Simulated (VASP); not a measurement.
Wanted: the native input for a VASP 6.6.1 run.

| Item | Value |
| --- | --- |
| Task | single point |
| Functional | r2SCAN |
| Potentials or basis | VASP PAW PBE potentials, release 64 (Ge_d) |
| Cutoff | 550 eV |
| k mesh | 1 × 1 × 1, shifted |
| Occupations | gaussian, width 0.01 eV |
| Spin | no spin polarisation |
| Dipole correction | no |
| Further INCAR settings | LREAL = Auto; ALGO = Normal; EDIFF = 1e-06; NBANDS = 246 |

Crystal: Ge.

```
CELL_PARAMETERS angstrom
-5.67217 5.67217 5.67217
5.67217 -5.67217 5.67217
5.67217 5.67217 -5.67217
ATOMIC_POSITIONS crystal
Ge 0.00000 0.00000 0.00000
Ge 0.00000 0.25000 0.75000
Ge 0.00000 0.50000 0.50000
Ge 0.00000 0.75000 0.25000
Ge 0.25000 0.00000 0.75000
Ge 0.25000 0.25000 0.50000
Ge 0.25000 0.50000 0.25000
Ge 0.25000 0.75000 0.00000
Ge 0.50000 0.00000 0.50000
Ge 0.50000 0.25000 0.25000
Ge 0.50000 0.50000 0.00000
Ge 0.50000 0.75000 0.75000
Ge 0.75000 0.00000 0.25000
Ge 0.75000 0.25000 0.00000
Ge 0.75000 0.50000 0.75000
Ge 0.75000 0.75000 0.50000
Ge 0.00000 0.00000 0.75000
Ge 0.00000 0.25000 0.50000
Ge 0.00000 0.50000 0.25000
Ge 0.00000 0.75000 0.00000
Ge 0.25000 0.00000 0.50000
Ge 0.25000 0.25000 0.25000
Ge 0.25000 0.50000 0.00000
Ge 0.25000 0.75000 0.75000
Ge 0.50000 0.00000 0.25000
Ge 0.50000 0.25000 0.00000
Ge 0.50000 0.50000 0.75000
Ge 0.50000 0.75000 0.50000
Ge 0.75000 0.00000 0.00000
Ge 0.75000 0.25000 0.75000
Ge 0.75000 0.50000 0.50000
Ge 0.75000 0.75000 0.25000
```

The input as run:

POSCAR

```
Ge
1.0
   -5.6721686426      5.6721686426      5.6721686426
    5.6721686426     -5.6721686426      5.6721686426
    5.6721686426      5.6721686426     -5.6721686426
Ge
32
Direct
    0.0000000000      0.0000000000      0.0000000000
    0.0000000000      0.2500000000      0.7500000000
    0.0000000000      0.5000000000      0.5000000000
    0.0000000000      0.7500000000      0.2500000000
    0.2500000000      0.0000000000      0.7500000000
    0.2500000000      0.2500000000      0.5000000000
    0.2500000000      0.5000000000      0.2500000000
    0.2500000000      0.7500000000      0.0000000000
    0.5000000000      0.0000000000      0.5000000000
    0.5000000000      0.2500000000      0.2500000000
    0.5000000000      0.5000000000      0.0000000000
    0.5000000000      0.7500000000      0.7500000000
    0.7500000000      0.0000000000      0.2500000000
    0.7500000000      0.2500000000      0.0000000000
    0.7500000000      0.5000000000      0.7500000000
    0.7500000000      0.7500000000      0.5000000000
    0.0000000000      0.0000000000      0.7500000000
    0.0000000000      0.2500000000      0.5000000000
    0.0000000000      0.5000000000      0.2500000000
    0.0000000000      0.7500000000      0.0000000000
    0.2500000000      0.0000000000      0.5000000000
    0.2500000000      0.2500000000      0.2500000000
    0.2500000000      0.5000000000      0.0000000000
    0.2500000000      0.7500000000      0.7500000000
    0.5000000000      0.0000000000      0.2500000000
    0.5000000000      0.2500000000      0.0000000000
    0.5000000000      0.5000000000      0.7500000000
    0.5000000000      0.7500000000      0.5000000000
    0.7500000000      0.0000000000      0.0000000000
    0.7500000000      0.2500000000      0.7500000000
    0.7500000000      0.5000000000      0.5000000000
    0.7500000000      0.7500000000      0.2500000000
```

INCAR.step1

```
PREC = Accurate ; ENCUT = 550
ISMEAR = 0 ; SIGMA = 0.01
LREAL = Auto ; LASPH = True
NELM = 120 ; NBANDS = 246
GGA = PE ; ALGO = Normal
EDIFF = 1E-5 ; LWAVE = True
LCHARG = False ; GGA_COMPAT = False
```

INCAR.step2

```
PREC = Accurate ; ENCUT = 550
EDIFF = 1E-6 ; ISMEAR = 0
SIGMA = 0.01 ; LREAL = Auto
LASPH = True ; NELM = 120
ALGO = Normal ; ISIF = 2
LWAVE = False ; LCHARG = True
METAGGA = R2SCAN ; LMIXTAU = True
LELF = True ; LVHAR = True
NBANDS = 246 ; ISTART = 1
GGA_COMPAT = False
```

KPOINTS

```
Automatic mesh
0
Gamma
  1 1 1
  0.25 0.25 0.25
```

Potentials or basis: VASP PAW PBE potentials, release 64 (Ge_d).

Command:

```console
$ cat potpaw_PBE.64/Ge_d/POTCAR > POTCAR
$ cp INCAR.step1 INCAR
$ mpirun -np 1 vasp_std > vasp.out
$ cp INCAR.step2 INCAR
$ mpirun -np 1 vasp_std > vasp.out
```

It gave:

```yaml
Pressure: 0.2 GPa
Band_gap_on_the_k_mesh: 1.83 eV
```

Caveat: the k points lie up to 0.78 Å⁻¹ apart; the PAW data sets were made with another functional, which shifts forces and pressure a little; a shifted mesh leaves out Γ, where band edges can lie.

It took 27 min on 1 thread of Intel Xeon 8259CL, with other jobs on the host, peak memory 1.1 GiB.
